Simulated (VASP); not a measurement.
# Si3Ge (Fm-3m) in VASP: a series of runs, part 2 of 2

VASP 6.6.1. The steps go on from the part before.

**3. Single point, PBE**

This run uses another cell than the first one, of 16.16 Å³/atom.

File INCAR:

```
  PREC = Accurate
  ENCUT = 500
  EDIFF = 1E-6
  ISMEAR = 0
  SIGMA = 0.1
  LREAL = False
  LASPH = True
  NELM = 120
  ALGO = Normal
  ISIF = 2
  LWAVE = False
  LCHARG = False
  GGA = PE
  NBANDS = 21
  GGA_COMPAT = False
```

File KPOINTS:

```
Automatic mesh
0
Gamma
  6 6 6
```

File POSCAR:

```
Si3Ge
1.0
    0.0000000000      3.1853276959      3.1853276959
    3.1853276959      0.0000000000      3.1853276959
    3.1853276959      3.1853276959      0.0000000000
Si Ge
3 1
Direct
    0.2500000000      0.2500000000      0.2500000000
    0.7500000000      0.7500000000      0.7500000000
    0.5000000000      0.5000000000      0.5000000000
    0.0000000000      0.0000000000      0.0000000000
```

Potentials or basis: VASP PAW PBE potentials, release 64 (Si, Ge_d).

Launch:

```
> cat potpaw_PBE.64/Si/POTCAR potpaw_PBE.64/Ge_d/POTCAR > POTCAR
> mpirun -np 1 vasp_std > vasp.out
```

OUTCAR:

```text
PREC = Accurate
   ENCUT = 500
   EDIFF = 1E-6
   ISMEAR = 0
   LREAL = False
   LASPH = True
   NELM = 120
   ISIF = 2
   GGA = PE

 ion  position               nearest neighbor table
   1  0.250  0.250  0.250-   4 2.76   4 2.76   4 2.76   3 2.76   4 2.76   3 2.76   3 2.76   3 2.76

   2  0.750  0.750  0.750-   3 2.76   3 2.76   3 2.76   3 2.76   4 2.76   4 2.76   4 2.76   4 2.76

   3  0.500  0.500  0.500-   1 2.76   1 2.76   1 2.76   1 2.76   2 2.76   2 2.76   2 2.76   2 2.76

   4  0.000  0.000  0.000-   2 2.76   2 2.76   2 2.76   1 2.76   2 2.76   1 2.76   1 2.76   1 2.76

  LATTYP: Found a face centered cubic cell.
 ALAT       =     6.3706553918

  Lattice vectors:

 A1 = (   0.0000000000,   3.1853276959,   3.1853276959)
 A2 = (   3.1853276959,   0.0000000000,   3.1853276959)
 A3 = (   3.1853276959,   3.1853276959,   0.0000000000)

Analysis of symmetry for initial positions (statically):
=====================================================================
 Subroutine PRICEL returns:
 Original cell was already a primitive cell.

 Routine SETGRP: Setting up the symmetry group for a
 face centered cubic supercell.

 Subroutine GETGRP returns: Found 48 space group operations
 (whereof 48 operations were pure point group operations)
 out of a pool of 48 trial point group operations.

The static configuration has the point symmetry O_h .

Analysis of symmetry for dynamics (positions and initial velocities):
=====================================================================
 Subroutine PRICEL returns:
 Original cell was already a primitive cell.

 Routine SETGRP: Setting up the symmetry group for a
 face centered cubic supercell.

 Subroutine GETGRP returns: Found 48 space group operations
 (whereof 48 operations were pure point group operations)
 out of a pool of 48 trial point group operations.

The dynamic configuration has the point symmetry O_h .

 Subroutine INISYM returns: Found 48 space group operations
 (whereof 48 operations are pure point group operations),
 and found     1 'primitive' translations

----------------------------------------------------------------------------------------

                                     Primitive cell

  volume of cell :      64.6387

  direct lattice vectors                    reciprocal lattice vectors
     0.000000000  3.185327696  3.185327696    -0.156969721  0.156969721  0.156969721
     3.185327696  0.000000000  3.185327696     0.156969721 -0.156969721  0.156969721
     3.185327696  3.185327696  0.000000000     0.156969721  0.156969721 -0.156969721

  length of vectors
     4.504733628  4.504733628  4.504733628     0.271879532  0.271879532  0.271879532

  position of ions in fractional coordinates (direct lattice)
     0.250000000  0.250000000  0.250000000
     0.750000000  0.750000000  0.750000000
     0.500000000  0.500000000  0.500000000
     0.000000000  0.000000000  0.000000000

  ion indices of the primitive-cell ions
   primitive index   ion index
                 1           1
                 2           2
                 3           3
                 4           4

----------------------------------------------------------------------------------------

 KPOINTS: Automatic mesh

Automatic generation of k-mesh.
 Grid dimensions read from file:
 generate k-points for:    6    6    6

 Generating k-lattice:

  Cartesian coordinates                     Fractional coordinates (reciprocal lattice)
    -0.026161620  0.026161620  0.026161620     0.166666667  0.000000000  0.000000000
     0.026161620 -0.026161620  0.026161620     0.000000000  0.166666667  0.000000000
     0.026161620  0.026161620 -0.026161620     0.000000000  0.000000000  0.166666667

  Length of vectors
     0.045313255  0.045313255  0.045313255

  Shift w.r.t. Gamma in fractional coordinates (k-lattice)
     0.000000000  0.000000000  0.000000000

 Subroutine IBZKPT returns following result:
 ===========================================

 Found     16 irreducible k-points:

 Following reciprocal coordinates:
            Coordinates               Weight
  0.000000  0.000000  0.000000      1.000000
  0.166667  0.000000  0.000000      8.000000
  0.333333  0.000000  0.000000      8.000000
  0.500000  0.000000  0.000000      4.000000
  0.166667  0.166667  0.000000      6.000000
  0.333333  0.166667  0.000000     24.000000
[... 8 lines left out ...]
 -0.333333  0.333333  0.166667     24.000000
 -0.333333  0.500000  0.166667     12.000000
   k-points           NKPTS =     16   k-points in BZ     NKDIM =     16   number of bands    NBANDS=     21
   number of dos      NEDOS =    301   number of ions     NIONS =      4
   total plane-waves  NPLWV =  46656
   dimension x,y,z NGX =    36 NGY =   36 NGZ =   36
   dimension x,y,z NGXF=    72 NGYF=   72 NGZF=   72
   ions per type =               3   1
   NGX,Y,Z   is equivalent  to a cutoff of  13.29, 13.29, 13.29 a.u.
   NGXF,Y,Z  is equivalent  to a cutoff of  26.57, 26.57, 26.57 a.u.
 SYSTEM =  unknown system
   PREC   = accura    normal or accurate (medium, high low for compatibility)
   ISTART =      0    job   : 0-new  1-cont  2-samecut
   ICHARG =      2    charge: 1-file 2-atom 10-const
   ISPIN  =      1    spin polarized calculation?
   LNONCOLLINEAR =      F non collinear calculations
   LSORBIT =      F    spin-orbit coupling
   LASPH  =      T    aspherical Exc in radial PAW
   ENCUT  =  500.0 eV  36.75 Ry    6.06 a.u.   8.21  8.21  8.21*2*pi/ulx,y,z
   NELM   =    120;   NELMIN=  2; NELMDL= -5     # of ELM steps
   EDIFF  = 0.1E-05   stopping-criterion for ELM
   LREAL  =      F    real-space projection
   EDIFFG = 0.1E-04   stopping-criterion for IOM
   NSW    =      0    number of steps for IOM
   IBRION =     -1    ionic relax: 0-MD 1-quasi-New 2-CG
   NFREE  =      0    steps in history (QN), initial steepest desc. (CG)
   ISIF   =      2    stress and relaxation
   ISYM   =      2    0-nonsym 1-usesym 2-fastsym
   POTIM  = 0.5000    time-step for ionic-motion
   TEBEG  =    0.0;   TEEND  =   0.0 temperature during run
   PSTRESS=    0.0 pullay stress
   NELECT =      26.0000    total number of electrons
   NUPDOWN=      -1.0000    fix difference up-down
   EMIN   =  10.00;   EMAX   =-10.00  energy-range for DOS
   EFERMI =   0.00;   METHOD = LEGACY
   ISMEAR =     0;   SIGMA  =   0.10  broadening in eV -4-tet -1-fermi 0-gaus
   EFERMI_NEDOS =   21; number of points for ismear=-14 and -15
   IALGO  =     38    algorithm
   IMIX   =      4    mixing-type and parameters
     AMIX     =   0.40;   BMIX     =  1.00
     AMIX_MAG =   1.60;   BMIX_MAG =  1.00
  volume/ion in A,a.u.               =      16.16       109.05
  Fermi-wavevector in a.u.,A,eV,Ry     =   1.208468  2.283673 19.869880  1.460395
  Thomas-Fermi vector in A             =   2.344075
   LORBIT       =      0    0 simple, 1 ext, 2 COOP (PROOUT), +10 PAW based schemes
   GGA     = PE    functional components
   LHFCALC =     F    Hartree Fock is set to
   AEXX    =    0.0000 exact exchange contribution
   IVDW    =     0    specifies the selected vdW correction
   LEPSILON=     F    determine dielectric tensor
   LRPA    =     F    only Hartree local field effects (RPA)
 non-spin polarized calculation
 Gauss-broadening in eV      SIGMA  =   0.10
  energy-cutoff  :      500.00
  volume of cell :       64.64
 maximum number of plane-waves:      1676
 NGX is ok and might be reduce to    36

 number of electron      26.0000007 magnetization

 Free energy of the ion-electron system (eV)
  ---------------------------------------------------
  ext. energy  EPLUGINS =         0.00000000
  ---------------------------------------------------
  free energy    TOTEN  =       -18.61257668 eV

  energy without entropy =      -18.60376055  energy(sigma->0) =      -18.60816861

 E-fermi :   8.4244     XC(G=0): -11.0897

 val. band max:        8.4207807875   @ k =  -0.3333   0.3333   0.0000
 cond. band min:       8.4491865258   @ k =   0.0000   0.0000   0.0000
 fundamental gap:      0.0284057383
 Fermi energy:         8.4243512703

 k-point     1 :       0.0000    0.0000    0.0000
  band No.  band energies     occupation
      1     -16.0418      2.00000
      2     -16.0418      2.00000
      3     -16.0418      2.00000
      4     -16.0284      2.00000
      5     -16.0284      2.00000
      6      -5.0304      2.00000
[... 373 lines left out ...]
     20      15.0692      0.00000
     21      15.1639      0.00000

------------------------ aborting loop because EDIFF is reached ----------------------------------------

  FORCE on cell =-STRESS in cart. coord.  units (eV):
  Direction    XX          YY          ZZ          XY          YZ          ZX
  --------------------------------------------------------------------------------------
  -------------------------------------------------------------------------------------
  Total       -0.0349642     -0.0349642     -0.0349642      0.0000000      0.0000000      0.0000000
  in kB       -0.8666465     -0.8666465     -0.8666465      0.0000000      0.0000000      0.0000000
  external PRESSURE =      -0.8666465 kB  Pullay stress =       0.0000000 kB

 VOLUME and BASIS-vectors are now :
 -----------------------------------------------------------------------------
  energy-cutoff  :      500.00
  volume of cell :       64.64
      direct lattice vectors                 reciprocal lattice vectors
     0.000000000  3.185327696  3.185327696    -0.156969721  0.156969721  0.156969721
     3.185327696  0.000000000  3.185327696     0.156969721 -0.156969721  0.156969721
     3.185327696  3.185327696  0.000000000     0.156969721  0.156969721 -0.156969721

 POSITION                                       TOTAL-FORCE (eV/Angst)
 -----------------------------------------------------------------------------------
      1.59266      1.59266      1.59266         0.000000      0.000000     -0.000000
      4.77799      4.77799      4.77799        -0.000000     -0.000000      0.000000
      3.18533      3.18533      3.18533         0.000000      0.000000     -0.000000
      0.00000      0.00000      0.00000         0.000000      0.000000     -0.000000
 -----------------------------------------------------------------------------------
    total drift:                               -0.000000      0.000000      0.000000

  FREE ENERGIE OF THE ION-ELECTRON SYSTEM (eV)
  ---------------------------------------------------
  free  energy   TOTEN  =       -18.6125766770 eV

  energy  without entropy=      -18.6037605522  energy(sigma->0) =      -18.60816861
```

OSZICAR:

```text
N       E                     dE             d eps       ncg     rms          rms(c)
DAV:   1     0.144543168522E+03    0.14454E+03   -0.11786E+04   831   0.216E+03
DAV:   2     0.247195563273E+00   -0.14430E+03   -0.13800E+03   749   0.547E+02
DAV:   3    -0.181662872754E+02   -0.18413E+02   -0.18110E+02   791   0.967E+01
DAV:   4    -0.186687586372E+02   -0.50247E+00   -0.50091E+00   815   0.158E+01
DAV:   5    -0.186789771568E+02   -0.10219E-01   -0.10217E-01   808   0.270E+00    0.399E+00
DAV:   6    -0.186330537850E+02    0.45923E-01   -0.41066E-02   926   0.251E+00    0.223E+00
DAV:   7    -0.186131333430E+02    0.19920E-01   -0.33044E-02   884   0.139E+00    0.172E-01
DAV:   8    -0.186125757492E+02    0.55759E-03   -0.25737E-03   916   0.651E-01    0.106E-01
DAV:   9    -0.186125758353E+02   -0.86088E-07   -0.18305E-04   757   0.882E-02    0.548E-02
DAV:  10    -0.186125771337E+02   -0.12983E-05   -0.89614E-06   797   0.174E-02    0.937E-03
DAV:  11    -0.186125766770E+02    0.45663E-06   -0.73175E-07   449   0.668E-03
   1 F= -.18612577E+02 E0= -.18608169E+02  d E =-.881612E-02
```

It took 20 s on 1 thread of Intel Xeon 8481C, shared host; peak memory 0.2 GiB.

Results:

```
Free energy            : -18.6126 eV
Pressure               : -0.1 GPa
Band gap on the k mesh : zero (bands 13 and 14 overlap by 5.19 eV)
```

The gap in the log of VASP goes by the Fermi energy; the results here count the filled bands.